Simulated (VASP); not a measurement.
# SiGe (P1) in VASP: single point with r2SCAN

Aim: the single point of SiGe with r2SCAN.

Everything below comes from runs of VASP 6.6.1. Logs are shortened: lines on timing, memory, paths and dates and some standing lists are left out, and cuts for length are marked.

## 1. The cell of the first run

The typed cell holds 4 atoms: a = 6.789 Å, b = 6.789 Å, c = 6.789 Å, α = 33.59°, β = 33.59°, γ = 33.59°.

## 2. Single point, r2SCAN

File POSCAR:

```
SiGe
1.0
    1.9620006346      1.1327615945      6.4003360102
   -1.9620006346      1.1327615945      6.4003360102
    0.0000000000     -2.2655231891      6.4003360102
Si Ge
2 2
Direct
    0.4594349929      0.4504421314      0.4146617729
    0.5664486954      0.5546026238      0.5676418966
    0.9292671991      0.9293890135      0.9494713563
    0.0607239982      0.0686602851      0.0573715368
```

File INCAR.step1:

```
SYSTEM = SiGe
PREC     = Accurate       ! precision mode
ENCUT    = 520            ! plane-wave cutoff, eV
ISMEAR   = -1             ! smearing method
SIGMA    = 0.026          ! smearing width, eV
LREAL    = .FALSE.        ! projectors in reciprocal space
LASPH    = .TRUE.         ! aspherical terms in the spheres
NELM     = 80             ! most SCF steps
NBANDS   = 26             ! bands
GGA      = PE             ! functional
ALGO     = Normal         ! electronic algorithm
EDIFF    = 1E-4           ! SCF threshold, eV
LWAVE    = .TRUE.         ! write WAVECAR
LCHARG   = .FALSE.        ! write CHGCAR
```

File INCAR.step2:

```
SYSTEM = SiGe
PREC     = Accurate       ! precision mode
ENCUT    = 520            ! plane-wave cutoff, eV
EDIFF    = 1E-6           ! SCF threshold, eV
ISMEAR   = -1             ! smearing method
SIGMA    = 0.026          ! smearing width, eV
LREAL    = .FALSE.        ! projectors in reciprocal space
LASPH    = .TRUE.         ! aspherical terms in the spheres
NELM     = 80             ! most SCF steps
ALGO     = Normal         ! electronic algorithm
ISIF     = 2              ! what is computed and relaxed
LWAVE    = .FALSE.        ! write WAVECAR
LCHARG   = .FALSE.        ! write CHGCAR
METAGGA  = R2SCAN         ! meta-GGA
LMIXTAU  = .TRUE.       
NBANDS   = 26             ! bands
ISTART   = 1
```

File KPOINTS:

```
Automatic mesh
0
G
  4 4 4
  0 0 0
```

Potentials or basis: VASP PAW PBE potentials, release 64 (Si, Ge_d).

The run is started by

```console
> cat potpaw_PBE.64/Si/POTCAR potpaw_PBE.64/Ge_d/POTCAR > POTCAR
> cp INCAR.step1 INCAR
> mpirun -np 1 vasp_std > vasp.out
> cp INCAR.step2 INCAR
> mpirun -np 1 vasp_std > vasp.out
```

OUTCAR:

```text
SYSTEM = SiGe
   PREC = Accurate
   ENCUT = 520
   EDIFF = 1E-6
   ISMEAR = -1
   LREAL = .FALSE.
   LASPH = .TRUE.
   NELM = 80
   ISIF = 2
   METAGGA = R2SCAN
   ISTART = 1

 ion  position               nearest neighbor table
   1  0.459  0.450  0.415-   2 2.33   4 2.37   4 2.42   4 2.50
   2  0.566  0.555  0.568-   1 2.33   3 2.36   3 2.39   3 2.42
   3  0.929  0.929  0.949-   2 2.36   2 2.39   4 2.42   2 2.42
   4  0.061  0.069  0.057-   1 2.37   3 2.42   1 2.42   1 2.50

  LATTYP: Found a trigonal (rhomboedric) cell.
 ALAT       =     6.7894695200
 COS(alpha) =     0.8329845697

  Lattice vectors:

 A1 = (   1.9620006346,   1.1327615945,   6.4003360102)
 A2 = (  -1.9620006346,   1.1327615945,   6.4003360102)
 A3 = (   0.0000000000,  -2.2655231891,   6.4003360102)

Analysis of symmetry for initial positions (statically):
=====================================================================
 Subroutine PRICEL returns:
 Original cell was already a primitive cell.

 Routine SETGRP: Setting up the symmetry group for a
 trigonal (rhombohedral) supercell.

 Subroutine GETGRP returns: Found  1 space group operations
 (whereof  1 operations were pure point group operations)
 out of a pool of 12 trial point group operations.

The static configuration has the point symmetry C_1 .

Analysis of symmetry for dynamics (positions and initial velocities):
=====================================================================
 Subroutine PRICEL returns:
 Original cell was already a primitive cell.

 Routine SETGRP: Setting up the symmetry group for a
 trigonal (rhombohedral) supercell.

 Subroutine GETGRP returns: Found  1 space group operations
 (whereof  1 operations were pure point group operations)
 out of a pool of 12 trial point group operations.

The dynamic configuration has the point symmetry C_1 .

 Subroutine INISYM returns: Found  1 space group operations
 (whereof  1 operations are pure point group operations),
 and found     1 'primitive' translations

----------------------------------------------------------------------------------------

                                     Primitive cell

  volume of cell :      85.3477

  direct lattice vectors                    reciprocal lattice vectors
[... 86 lines left out ...]
   LNONCOLLINEAR =      F non collinear calculations
   LSORBIT =      F    spin-orbit coupling
   LASPH  =      T    aspherical Exc in radial PAW
   ENCUT  =  520.0 eV  38.22 Ry    6.18 a.u.  12.62 12.62 12.62*2*pi/ulx,y,z
   NELM   =     80;   NELMIN=  2; NELMDL=  0     # of ELM steps
   EDIFF  = 0.1E-05   stopping-criterion for ELM
   LREAL  =      F    real-space projection
   EDIFFG = 0.1E-04   stopping-criterion for IOM
   NSW    =      0    number of steps for IOM
   IBRION =     -1    ionic relax: 0-MD 1-quasi-New 2-CG
   NFREE  =      0    steps in history (QN), initial steepest desc. (CG)
   ISIF   =      2    stress and relaxation
   ISYM   =      2    0-nonsym 1-usesym 2-fastsym
   POTIM  = 0.5000    time-step for ionic-motion
   TEBEG  =    0.0;   TEEND  =   0.0 temperature during run
   PSTRESS=    0.0 pullay stress
   NELECT =      36.0000    total number of electrons
   NUPDOWN=      -1.0000    fix difference up-down
   EMIN   =  10.00;   EMAX   =-10.00  energy-range for DOS
   EFERMI =   0.00;   METHOD = LEGACY
   ISMEAR =    -1;   SIGMA  =   0.03  broadening in eV -4-tet -1-fermi 0-gaus
   EFERMI_NEDOS =   21; number of points for ismear=-14 and -15
   IALGO  =     38    algorithm
   IMIX   =      4    mixing-type and parameters
     AMIX     =   0.40;   BMIX     =  1.00
     AMIX_MAG =   1.60;   BMIX_MAG =  1.00
  volume/ion in A,a.u.               =      21.34       143.99
  Fermi-wavevector in a.u.,A,eV,Ry     =   1.227755  2.320121 20.509187  1.507383
  Thomas-Fermi vector in A             =   2.362707
   LORBIT       =      0    0 simple, 1 ext, 2 COOP (PROOUT), +10 PAW based schemes
   METAGGA = R2SCAN    functional components
   LHFCALC =     F    Hartree Fock is set to
   AEXX    =    0.0000 exact exchange contribution
   IVDW    =     0    specifies the selected vdW correction
   LEPSILON=     F    determine dielectric tensor
   LRPA    =     F    only Hartree local field effects (RPA)
 non-spin polarized calculation
  energy-cutoff  :      520.00
  volume of cell :       85.35
 maximum number of plane-waves:      2322
   NGX = 25   NGY = 25   NGZ = 25

 number of electron      36.0000000 magnetization

 Free energy of the ion-electron system (eV)
  ---------------------------------------------------
  ext. energy  EPLUGINS =         0.00000000
  ---------------------------------------------------
  free energy    TOTEN  =       -44.96448765 eV

  energy without entropy =      -44.96442049  energy(sigma->0) =      -44.96445407

 E-fermi :   5.6781     XC(G=0): -10.3604

 val. band max:        5.5468952794   @ k =   0.0000   0.0000   0.0000
 cond. band min:       5.8188893563   @ k =   0.5000   0.5000   0.0000
 fundamental gap:      0.2719940768
 Fermi energy:         5.6780692851

 k-point     1 :       0.0000    0.0000    0.0000
  band No.  band energies     occupation
      1     -19.9780      2.00000
      2     -19.9034      2.00000
      3     -19.9011      2.00000
      4     -19.8737      2.00000
      5     -19.8713      2.00000
      6     -19.6939      2.00000
[... 685 lines left out ...]
     25      11.4093      0.00000
     26      11.5610      0.00000

 [... further k-points ...]

------------------------ aborting loop because EDIFF is reached ----------------------------------------

  FORCE on cell =-STRESS in cart. coord.  units (eV):
  Direction    XX          YY          ZZ          XY          YZ          ZX
  --------------------------------------------------------------------------------------
  -------------------------------------------------------------------------------------
  Total        0.3457477     -0.0216936      0.0617757      0.0383699     -0.1283590     -0.1023586
  in kB        6.4905010     -0.4072408      1.1596755      0.7202944     -2.4096023     -1.9215118
  external PRESSURE =       2.4143119 kB  Pullay stress =       0.0000000 kB

 VOLUME and BASIS-vectors are now :
 -----------------------------------------------------------------------------
  energy-cutoff  :      520.00
  volume of cell :       85.35
      direct lattice vectors                 reciprocal lattice vectors
     1.962000635  1.132761595  6.400336010     0.254841916  0.147133049  0.052080599
    -1.962000635  1.132761595  6.400336010    -0.254841916  0.147133049  0.052080599
     0.000000000 -2.265523189  6.400336010     0.000000000 -0.294266097  0.052080599

 POSITION                                       TOTAL-FORCE (eV/Angst)
 -----------------------------------------------------------------------------------
      0.01764      0.09125      8.47749        -0.408863     -0.841938     -0.654002
      0.02324     -0.01612     10.80820        -0.276021     -0.288155     -0.165070
     -0.00024     -0.04564     17.97296         0.267973      0.380905     -0.001543
     -0.01557      0.01659      1.19530         0.416911      0.749187      0.820615
 -----------------------------------------------------------------------------------
    total drift:                                0.000243      0.000367      0.002014

  FREE ENERGIE OF THE ION-ELECTRON SYSTEM (eV)
  ---------------------------------------------------
  free  energy   TOTEN  =       -44.9644876496 eV

  energy  without entropy=      -44.9644204902  energy(sigma->0) =      -44.96445407
```

It took 7.1 min on 1 thread of Intel Xeon Platinum 8559C (Emerald Rapids), shared host; peak memory 0.39 GiB.

Results:

```
Free energy            : -44.9645 eV
Pressure               : 0.2 GPa
Largest force          : 1.187 eV/Å
Band gap on the k mesh : 0.27 eV, indirect (least direct gap 0.91 eV)
```

Forces in eV/Å, atoms in the order of the input:
```
Si  -0.409 -0.842 -0.654
Si  -0.276 -0.288 -0.165
Ge   0.268  0.381 -0.002
Ge   0.417  0.749  0.821
```

Caveat: the k points lie up to 0.47 Å⁻¹ apart; the PAW data sets were made with another functional, which shifts forces and pressure a little.
